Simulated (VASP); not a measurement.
# Nb in VASP: relaxation of the atoms with PBEsol

Aim: the relaxation of the atoms of Nb with PBEsol.

Program: VASP 6.6.1. These are calculated values, not measurements. Logs are shortened: lines on timing, memory, paths and dates and some standing lists are left out, and cuts for length are marked.

## 1. The cell of the first run

The cell holds a slab with vacuum, 6 atoms: a = 4.907 Å, b = 5.192 Å, c = 18.833 Å, α = 90.00°, β = 90.00°, γ = 90.00°.

## 2. Relaxation of the atoms, PBEsol

File INCAR:

```
ALGO = Normal ; DIPOL = 0.5 0.5 0.500
EDIFF = 1E-6 ; EDIFFG = -0.01
ENCUT = 520 ; GGA = PS
IBRION = 2 ; IDIPOL = 3
ISIF = 2 ; ISMEAR = -1
KPAR = 2 ; LASPH = T
LCHARG = F ; LDIPOL = T
LREAL = F ; LWAVE = F
NELM = 80 ; NSW = 60
PREC = Accurate ; SIGMA = 0.1
```

File KPOINTS:

```
k-points
0
Gamma
  8 7 1
```

File POSCAR:

```
Nb
1.0
    4.9074890921      0.0000000000      0.0000000000
    0.0000000000      5.1923512556      0.0000000000
    0.0000000000      0.0000000000     18.8333000000
Nb
6
Direct
    0.3333333330      0.7500000000      0.4247784470
    0.6666666670      0.2500000000      0.4247784470
    0.8333333330      0.7500000000      0.5000000000
    0.1666666670      0.2500000000      0.5000000000
    0.3333333330      0.7500000000      0.5752215530
    0.6666666670      0.2500000000      0.5752215530
```

Potentials or basis: VASP PAW PBE potentials, release 64 (Nb_sv).

The run is started by

```console
$ cat potpaw_PBE.64/Nb_sv/POTCAR > POTCAR
$ mpirun -np 2 vasp_std > vasp.out
```

OUTCAR:

```text
EDIFF = 1E-6
   EDIFFG = -0.01
   ENCUT = 520
   GGA = PS
   IBRION = 2
   ISIF = 2
   ISMEAR = -1
   LASPH = T
   LREAL = F
   NELM = 80
   NSW = 60
   PREC = Accurate

 ion  position               nearest neighbor table
   1  0.333  0.750  0.425-   5 2.83   3 2.83   3 2.83
   2  0.667  0.250  0.425-   6 2.83   4 2.83   4 2.83
   3  0.833  0.750  0.500-   1 2.83   5 2.83   1 2.83   5 2.83
   4  0.167  0.250  0.500-   2 2.83   6 2.83   2 2.83   6 2.83
   5  0.333  0.750  0.575-   1 2.83   3 2.83   3 2.83
   6  0.667  0.250  0.575-   2 2.83   4 2.83   4 2.83

  LATTYP: Found a simple orthorhombic cell.
 ALAT       =     4.9074890921
 B/A-ratio  =     1.0580464181
 C/A-ratio  =     3.8376651780

  Lattice vectors:

 A1 = (   4.9074890921,   0.0000000000,   0.0000000000)
 A2 = (   0.0000000000,   5.1923512556,   0.0000000000)
 A3 = (   0.0000000000,   0.0000000000,  18.8333000000)

Analysis of symmetry for initial positions (statically):
=====================================================================
 Subroutine PRICEL returns:
 Original cell was already a primitive cell.

 Routine SETGRP: Setting up the symmetry group for a
 simple orthorhombic supercell.

 Subroutine GETGRP returns: Found  8 space group operations
 (whereof  4 operations were pure point group operations)
 out of a pool of  8 trial point group operations.

The static configuration has the point symmetry C_2h.
 The point group associated with its full space group is D_2h.

Analysis of symmetry for dynamics (positions and initial velocities):
=====================================================================
 Subroutine PRICEL returns:
 Original cell was already a primitive cell.

 Routine SETGRP: Setting up the symmetry group for a
 simple orthorhombic supercell.

 Subroutine GETGRP returns: Found  8 space group operations
 (whereof  4 operations were pure point group operations)
 out of a pool of  8 trial point group operations.

The dynamic configuration has the point symmetry C_2h.
 The point group associated with its full space group is D_2h.

 Subroutine INISYM returns: Found  8 space group operations
 (whereof  4 operations are pure point group operations),
 and found     1 'primitive' translations

----------------------------------------------------------------------------------------

                                     Primitive cell

  volume of cell :     479.8990

  direct lattice vectors                    reciprocal lattice vectors
     4.907489092  0.000000000  0.000000000     0.203770193  0.000000000  0.000000000
     0.000000000  5.192351256  0.000000000     0.000000000  0.192590977  0.000000000
     0.000000000  0.000000000 18.833300000     0.000000000  0.000000000  0.053097439

  length of vectors
     4.907489092  5.192351256 18.833300000     0.203770193  0.192590977  0.053097439

  position of ions in fractional coordinates (direct lattice)
     0.333333333  0.750000000  0.424778447
     0.666666667  0.250000000  0.424778447
     0.833333333  0.750000000  0.500000000
     0.166666667  0.250000000  0.500000000
     0.333333333  0.750000000  0.575221553
     0.666666667  0.250000000  0.575221553

  ion indices of the primitive-cell ions
   primitive index   ion index
                 1           1
                 2           2
                 3           3
                 4           4
                 5           5
                 6           6

----------------------------------------------------------------------------------------

 KPOINTS: k-points

Automatic generation of k-mesh.
 Grid dimensions read from file:
 generate k-points for:    8    7    1

 Generating k-lattice:

  Cartesian coordinates                     Fractional coordinates (reciprocal lattice)
     0.025471274  0.000000000  0.000000000     0.125000000  0.000000000  0.000000000
     0.000000000  0.027512997  0.000000000     0.000000000  0.142857143  0.000000000
     0.000000000  0.000000000  0.053097439     0.000000000  0.000000000  1.000000000

  Length of vectors
     0.025471274  0.027512997  0.053097439

  Shift w.r.t. Gamma in fractional coordinates (k-lattice)
     0.000000000  0.000000000  0.000000000

 Subroutine IBZKPT returns following result:
 ===========================================

 Found     20 irreducible k-points:

 Following reciprocal coordinates:
            Coordinates               Weight
  0.000000  0.000000  0.000000      1.000000
  0.125000  0.000000  0.000000      2.000000
  0.250000  0.000000  0.000000      2.000000
  0.375000  0.000000  0.000000      2.000000
  0.500000  0.000000  0.000000      1.000000
  0.000000  0.142857  0.000000      2.000000
[... 12 lines left out ...]
  0.375000  0.428571  0.000000      4.000000
  0.500000  0.428571  0.000000      2.000000
   k-points           NKPTS =     20   k-points in BZ     NKDIM =     20   number of bands    NBANDS=     46
   number of dos      NEDOS =    301   number of ions     NIONS =      6
   total plane-waves  NPLWV = 201600
   dimension x,y,z NGX =    36 NGY =   40 NGZ =  140
   dimension x,y,z NGXF=    72 NGYF=   80 NGZF=  280
   ions per type =               6
   NGX,Y,Z   is equivalent  to a cutoff of  12.20, 12.81, 12.36 a.u.
   NGXF,Y,Z  is equivalent  to a cutoff of  24.39, 25.61, 24.72 a.u.
 SYSTEM =  unknown system
   PREC   = accura    normal or accurate (medium, high low for compatibility)
   ISTART =      0    job   : 0-new  1-cont  2-samecut
   ICHARG =      2    charge: 1-file 2-atom 10-const
   ISPIN  =      1    spin polarized calculation?
   LNONCOLLINEAR =      F non collinear calculations
   LSORBIT =      F    spin-orbit coupling
   LASPH  =      T    aspherical Exc in radial PAW
   ENCUT  =  520.0 eV  38.22 Ry    6.18 a.u.   9.12  9.65 35.02*2*pi/ulx,y,z
   NELM   =     80;   NELMIN=  2; NELMDL= -5     # of ELM steps
   EDIFF  = 0.1E-05   stopping-criterion for ELM
   LREAL  =      F    real-space projection
   EDIFFG = -.1E-01   stopping-criterion for IOM
   NSW    =     60    number of steps for IOM
   IBRION =      2    ionic relax: 0-MD 1-quasi-New 2-CG
   NFREE  =      1    steps in history (QN), initial steepest desc. (CG)
   ISIF   =      2    stress and relaxation
   ISYM   =      2    0-nonsym 1-usesym 2-fastsym
   POTIM  = 0.5000    time-step for ionic-motion
   TEBEG  =    0.0;   TEEND  =   0.0 temperature during run
   PSTRESS=    0.0 pullay stress
   NELECT =      78.0000    total number of electrons
   NUPDOWN=      -1.0000    fix difference up-down
   EMIN   =  10.00;   EMAX   =-10.00  energy-range for DOS
   EFERMI =   0.00;   METHOD = LEGACY
   ISMEAR =    -1;   SIGMA  =   0.10  broadening in eV -4-tet -1-fermi 0-gaus
   EFERMI_NEDOS =   21; number of points for ismear=-14 and -15
   IALGO  =     38    algorithm
   IMIX   =      4    mixing-type and parameters
     AMIX     =   0.40;   BMIX     =  1.00
     AMIX_MAG =   1.60;   BMIX_MAG =  1.00
  volume/ion in A,a.u.               =      79.98       539.75
  Fermi-wavevector in a.u.,A,eV,Ry     =   0.893422  1.688322 10.860198  0.798202
  Thomas-Fermi vector in A             =   2.015497
   LORBIT       =      0    0 simple, 1 ext, 2 COOP (PROOUT), +10 PAW based schemes
   GGA     = PS    functional components
   LHFCALC =     F    Hartree Fock is set to
   AEXX    =    0.0000 exact exchange contribution
   IVDW    =     0    specifies the selected vdW correction
   LEPSILON=     F    determine dielectric tensor
   LRPA    =     F    only Hartree local field effects (RPA)
 conjugate gradient relaxation of ions
 non-spin polarized calculation
  energy-cutoff  :      520.00
  volume of cell :      479.90
 maximum number of plane-waves:     12979
   NGX = 19   NGY = 19   NGZ = 71

--------------------------------------- Ionic step        1  -------------------------------------------

 number of electron      77.9999989 magnetization

 Free energy of the ion-electron system (eV)
  ---------------------------------------------------
  ext. energy  EPLUGINS =         0.00000000
  ---------------------------------------------------
  free energy    TOTEN  =       -56.46184046 eV

  energy without entropy =      -56.15345319  energy(sigma->0) =      -56.30764682

------------------------ aborting loop because EDIFF is reached ----------------------------------------

  FORCE on cell =-STRESS in cart. coord.  units (eV):
  Direction    XX          YY          ZZ          XY          YZ          ZX
  --------------------------------------------------------------------------------------
  -------------------------------------------------------------------------------------
  Total      -17.5355030    -13.9306032    -11.6081529      0.0000000      0.0000000      0.0000000
  in kB      -58.5435400    -46.5083222    -38.7546547      0.0000000      0.0000000      0.0000000
  external PRESSURE =     -47.9355056 kB  Pullay stress =       0.0000000 kB
[... 101 lines left out ...]
  FREE ENERGIE OF THE ION-ELECTRON SYSTEM (eV)
  ---------------------------------------------------
  free  energy   TOTEN  =       -57.1846167348 eV

  energy  without entropy=      -56.8924155556  energy(sigma->0) =      -57.03851615

[... ionic steps 4 to 27 ...]

--------------------------------------- Ionic step       28  -------------------------------------------

 number of electron      77.9999994 magnetization

------------------------ aborting loop because EDIFF is reached ----------------------------------------
[... 69 lines left out ...]
  FREE ENERGIE OF THE ION-ELECTRON SYSTEM (eV)
  ---------------------------------------------------
  free  energy   TOTEN  =       -57.5137833611 eV

  energy  without entropy=      -57.2772139786  energy(sigma->0) =      -57.39549867

 dipolmoment           0.000000      0.000000      0.000000 electrons x Angstroem

--------------------------------------- Ionic step       30  -------------------------------------------

 number of electron      77.9999991 magnetization

 dipolmoment           0.000000      0.000000     -0.000000 electrons x Angstroem

 Free energy of the ion-electron system (eV)
  ---------------------------------------------------
  ext. energy  EPLUGINS =         0.00000000
  ---------------------------------------------------
  free energy    TOTEN  =       -57.51478851 eV

  energy without entropy =      -57.27862050  energy(sigma->0) =      -57.39670451

 E-fermi :  -0.2281     XC(G=0):  -4.0166

 val. band max:       -0.2696563560   @ k =   0.3750   0.2857   0.0000
 cond. band min:      -0.2244931538   @ k =   0.1250   0.4286   0.0000
 fundamental gap:      0.0451632022
 Fermi energy:        -0.2280624414

 k-point     1 :       0.0000    0.0000    0.0000
  band No.  band energies     occupation
      1     -55.0477      2.00000
      2     -54.9802      2.00000
      3     -54.8340      2.00000
      4     -54.8209      2.00000
      5     -54.5540      2.00000
      6     -54.5122      2.00000
[... 969 lines left out ...]
     45       1.9016      0.00000
     46       1.9019      0.00000

------------------------ aborting loop because EDIFF is reached ----------------------------------------

 vacuum level on the upper side and lower side of the slab       (xc-potential included)        -0.089        -0.089

  FORCE on cell =-STRESS in cart. coord.  units (eV):
  Direction    XX          YY          ZZ          XY          YZ          ZX
  --------------------------------------------------------------------------------------
  -------------------------------------------------------------------------------------
  Total      -13.1571246    -16.4717792     -0.1348683      0.0000000      0.0000000      0.0000000
  in kB      -43.9260084    -54.9922213     -0.4502675      0.0000000      0.0000000      0.0000000
  external PRESSURE =     -33.1228324 kB  Pullay stress =       0.0000000 kB
[... 21 lines left out ...]
  FREE ENERGIE OF THE ION-ELECTRON SYSTEM (eV)
  ---------------------------------------------------
  free  energy   TOTEN  =       -57.5147885095 eV

  energy  without entropy=      -57.2786205040  energy(sigma->0) =      -57.39670451

 reached required accuracy - stopping structural energy minimisation

 vacuum level on the upper side and lower side of the slab         3.435         3.435
```

Run time: 58 min. Hardware: 2 MPI ranks of Intel Xeon 6975P-C (Granite Rapids), shared host; peak memory 0.7 GiB.

What came out:

- Free energy: -57.5148 eV
- Energy gained by relaxing: 175.5 meV/atom
- Ionic steps: 30
- Largest force after relaxing: 0.008 eV/Å
- Band gap on the k mesh: zero (bands 39 and 40 overlap by 0.53 eV)

Forces on the atoms (eV/Å):
```
Nb  -0.001  0.000  0.008
Nb   0.001  0.000  0.008
Nb   0.003  0.000  0.000
Nb  -0.003  0.000  0.000
Nb  -0.001  0.000 -0.008
Nb   0.001  0.000 -0.008
```

Step by step:
```tsv
step	energy change (eV)	largest force (eV/Å)	pressure (GPa)
1	0.0000	2.0323	-4.79
2	-0.6354	0.8866	-3.15
3	-0.7228	0.3651	-2.18
4	-0.7474	0.2713	-2.16
5	-0.7767	0.4217	-2.06
6	-0.8014	0.3190	-2.08
7	-0.8530	0.3100	-2.14
8	-0.9383	0.8261	-2.25
9	-0.6608	1.3010	-1.74
10	-0.9429	0.9471	-2.23
11	-0.9471	0.9052	-2.25
12	-0.9549	0.8708	-2.30
13	-0.9734	0.7632	-2.44
14	-0.9852	0.6391	-2.71
15	-0.9858	0.5939	-2.66
16	-0.9970	0.5350	-2.74
17	-1.0232	0.3715	-2.95
18	-1.0431	0.0950	-3.34
19	-1.0432	0.0922	-3.33
20	-1.0438	0.0852	-3.32
21	-1.0452	0.0711	-3.28
22	-1.0464	0.0901	-3.21
23	-1.0473	0.0700	-3.23
24	-1.0488	0.0829	-3.28
25	-1.0494	0.1273	-3.39
26	-1.0495	0.1151	-3.35
27	-1.0506	0.0935	-3.35
28	-1.0525	0.0396	-3.33
29	-1.0519	0.0670	-3.28
30	-1.0529	0.0078	-3.31
```

Final structure:
```yaml
crystal:
  lattice:
    - [4.90749, 0.00000, 0.00000]
    - [0.00000, 5.19235, 0.00000]
    - [0.00000, 0.00000, 18.83330]
  atoms:
    - { symbol: Nb, position: [0.25009, 0.75000, 0.43157] }
    - { symbol: Nb, position: [0.74991, 0.25000, 0.43157] }
    - { symbol: Nb, position: [0.74998, 0.75000, 0.50000] }
    - { symbol: Nb, position: [0.25002, 0.25000, 0.50000] }
    - { symbol: Nb, position: [0.25009, 0.75000, 0.56843] }
    - { symbol: Nb, position: [0.74991, 0.25000, 0.56843] }
```

Caveat: the PAW data sets were made with another functional, which shifts forces and pressure a little.

The gap in the log of VASP goes by the Fermi energy; the results here count the filled bands.